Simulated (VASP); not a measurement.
# MgO: relaxation of cell and atoms with LDA

MgO:

```
Mg O
1.0
     0.00000    2.10850    2.10850
     2.10850    0.00000    2.10850
     2.10850    2.10850    0.00000
Mg O
1 1
Direct
  0.00000 0.00000 0.00000
  0.50000 0.50000 0.50000
```

```json
{
  "Program": "VASP 6.6.1",
  "Task": "relaxation of cell and atoms",
  "Functional": "LDA",
  "Potentials or basis": "VASP PAW LDA potentials, release 64 (Mg_sv, O)",
  "Cutoff": "840 eV",
  "k mesh": "10 × 10 × 10",
  "Occupations": "gaussian, width 0.02 eV",
  "Spin": "no spin polarisation",
  "Target pressure": "4.3 GPa",
  "Dipole correction": "no",
  "Further INCAR settings": "ALGO = Normal; EDIFF = 1e-07; IBRION = 2; EDIFFG = -0.002; NSW = 100; ISIF = 3"
}
```

- Relaxed volume: 8.83 Å³/atom
- Relaxed cell: a = 2.923 Å, b = 2.923 Å, c = 2.923 Å, α = 60.00°, β = 60.00°, γ = 60.00°
- Space group after relaxing (to 0.1 Å): Fm-3m (No. 225)
- Energy change on relaxing (the run minimises the enthalpy): -3.9 meV/atom
- Ionic steps: 3
- Pressure after relaxing: 4.3 GPa
- Band gap on the k mesh: 5.24 eV

The path:
```tsv
step	energy change (eV)	largest force (eV/Å)	pressure (GPa)	volume (Å³)
1	0.0000	0.0000	-6.07	18.75
2	0.0148	0.0000	10.18	17.15
3	-0.0077	0.0000	4.30	17.65
```

Final structure:
```xyz
2
Lattice="0.0000 2.0666 2.0666 2.0666 0.0000 2.0666 2.0666 2.0666 0.0000" Properties=species:S:1:pos:R:3 pbc="T T T"
Mg    0.0000    0.0000    0.0000
O     2.0666    2.0666    2.0666
```

Levels at points of the mesh, in eV from the valence-band top:
```csv
k point,band 6,band 7,band 8,band 9,band 10,band 11
"(0.00, 0.00, 0.00)",0.00,0.00,0.00,5.24,15.84,15.84
"(0.50, 0.00, 0.00)",-4.95,-0.74,-0.74,8.10,13.05,16.59
"(0.50, 0.50, 0.00)",-4.36,-1.44,-1.44,8.95,10.35,13.50
```

Run time: 76 s on 1 thread of Intel(R) Xeon(R) Platinum 8375C CPU @ 2.90GHz (Ice Lake) (shared host), peak memory 0.15 GiB.

Caveat: the cell is relaxed towards a set pressure, so the run minimises the enthalpy, not the energy. LDA usually gives volumes a few per cent too small.
